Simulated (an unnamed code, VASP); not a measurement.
# ZnO in VASP and in the unnamed code

```
Zn O
1.0
     3.24931    0.00000    0.00000
    -1.62465    2.81398    0.00000
     0.00000    0.00000    5.20571
Zn O
2 2
Cartesian
  0.0000 1.8760 2.6029
  1.6247 0.9380 0.0000
  1.6247 0.9380 1.9730
  0.0000 1.8760 4.5759
```

Alike in both runs: task electric field gradients; functional PBEsol; k mesh 4 × 4 × 3; occupations fermi-dirac, width 0.02 eV; no spin polarisation.

|  | VASP | unnamed code |
| --- | --- | --- |
| version | VASP 6.6.1 | unnamed code |
| potentials or method | VASP PAW PBE potentials, release 64 (Zn, O_h) | plane-wave PAW, scalar-relativistic |
| plane-wave cutoff (eV) | 1000 | 420 |
| valence electrons in the cell | 36 | 36 |

|  | VASP | unnamed code | unnamed code less VASP |
| --- | --- | --- | --- |
| rms of the force components (eV/Å) | 0.035 | 0.033 | -0.0018 |
| size of Vzz on the site where it differs most (V/Å²) | 0.2 | 0.2 | -0.06 |

VASP's potentials were made for PBE, not for PBEsol. Atom by atom the forces differ by 0.002 eV/Å (rms over components).

The k mesh is coarse, so the values compare programs but aren't converged.

How long it took:

- unnamed code: 1.6 s of wall time on 1 thread of an Intel Xeon 6975P-C (Granite Rapids), started by `dft run input.yaml --threads 1 --pin off --max-ram 3072MiB --backend cpu --events-out ev --progress --plain --runs-dir out`.

Each run was timed once on a shared host, so it is rough. A run may also have computed things that aren't shown. The unnamed code was a development build.
